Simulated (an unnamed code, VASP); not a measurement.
# SnO: VASP beside the unnamed code

INCAR

```
SYSTEM = SnO
PREC = Accurate
ENCUT = 520
EDIFF = 1E-6
ISMEAR = 0
SIGMA = 0.15
LREAL = .FALSE.
LASPH = .TRUE.
NELM = 60
ALGO = Fast
ISIF = 2
LWAVE = .FALSE.
LCHARG = .TRUE.
GGA = PE
IVDW = 12
LELF = .TRUE.
LVHAR = .TRUE.
NBANDS = 28
```

The input KPOINTS:

```
Automatic mesh
0
G
  12 12 10
  0 0 0
```

The input POSCAR:

```
SnO
1.0
    3.8020000000      0.0000000000      0.0000000000
    0.0000000000      3.8020000000      0.0000000000
    0.0000000000      0.0000000000      4.8360000000
Sn O
2 2
Direct
    0.0390563977      0.4609436023      0.2385000000
    0.5000000000      0.0000000000      0.7615000000
    0.0000000000      0.0000000000      0.0000000000
    0.5000000000      0.5000000000      0.0000000000
```

Input for the unnamed code:

```yaml
crystal:
  lattice:
    - [3.802, 0.0, 0.0]
    - [0.0, 3.802, 0.0]
    - [0.0, 0.0, 4.836]
  atoms:
    - { symbol: Sn, position: [0.0390563977, 0.4609436023, 0.2385] }
    - { symbol: Sn, position: [0.5, 0.0, 0.7615] }
    - { symbol: O, position: [0.0, 0.0, 0.0] }
    - { symbol: O, position: [0.5, 0.5, 0.0] }
basis:
  ecutwfc: 420
kpoints:
  mp_grid: { grid: [12, 12, 10] }
hamiltonian:
  xc: pbe
  dispersion: d3bj
scf:
  occupations: { method: gaussian, width: 0.15 }
output:
  forces: true
  stress: true
  eigenvalues: true
```

Alike in both runs: task single point; functional PBE; dispersion D3(BJ); k mesh 12 × 12 × 10; occupations gaussian, width 0.15 eV; no spin polarisation.

|  | VASP | unnamed code |
| --- | --- | --- |
| version | VASP 6.6.1 | unnamed code |
| potentials or method | VASP PAW PBE potentials, release 64 (Sn_d, O) | scalar-relativistic, plane waves, PAW |
| plane-wave cutoff (eV) | 520 | 420 |
| valence electrons in the cell | 40 | 40 |

The unnamed code gave:

```
gap on the k mesh at the Fermi level (eV)                     : none
pressure (GPa)                                                : 3.3
traceless stress, the component that is largest in VASP (GPa) : 2.05
rms of the force components (eV/Å)                            : 0.466
```

Which values does VASP return?

gap on the k mesh at the Fermi level (eV): none; pressure (GPa): 3.5; traceless stress, the component that is largest in VASP (GPa): 2.13; rms of the force components (eV/Å): 0.496.

Atom by atom the forces differ by 0.039 eV/Å (rms over components). A gap of «none» marks a metal or a gap that the smearing closes.

Run times:

- unnamed code: 13 s of wall time on 2 threads of an AMD EPYC 9R45 (Zen 5), started by `dft run input.yaml --threads 2 --pin off --max-ram 5120MiB --backend cpu --events-out ev --progress --plain --runs-dir out`.

Each time is that of a single run on a host shared with other jobs, which can slow it. A time includes anything else that the run computed. The unnamed code was a development build.
